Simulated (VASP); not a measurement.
Input of a VASP 6.6.1 run:

Contents of INCAR:

```
SYSTEM = LiBr
PREC = Accurate
ENCUT = 750
EDIFF = 1E-6
ISMEAR = 0
SIGMA = 0.02
LREAL = .FALSE.
LASPH = .TRUE.
NELM = 120
ALGO = Normal
ISIF = 2
LWAVE = .FALSE.
LCHARG = .FALSE.
GGA = CA
NBANDS = 12
GGA_COMPAT = .FALSE.
```

The input KPOINTS:

```
regular mesh
0
G
  8 8 8
  0 0 0
```

File POSCAR:

```
LiBr
1.0
    0.0000000000      2.6553411598      2.6553411598
    2.6553411598      0.0000000000      2.6553411598
    2.6553411598      2.6553411598      0.0000000000
Li Br
1 1
Direct
    0.0000000000      0.0000000000      0.0000000000
    0.5000000000      0.5000000000      0.5000000000
```

Potentials or basis: VASP PAW LDA potentials, release 64 (Li_sv, Br).

The run is started by

```bash
$ cat potpaw_LDA.64/Li_sv/POTCAR potpaw_LDA.64/Br/POTCAR > POTCAR
$ mpirun -np 1 vasp_std > vasp.out
```

Q: Predict the pressure.

A: 0.0 GPa.

Q: What does it give for the band gap on the k mesh?

A: 5.17 eV.

A k mesh can miss the band edges.

Cost: the LDA single point behind this (2 atoms in its input) took 12 s (wall time) on one MPI rank of Intel Xeon Platinum 8375C (Ice Lake). The host was shared with other jobs.
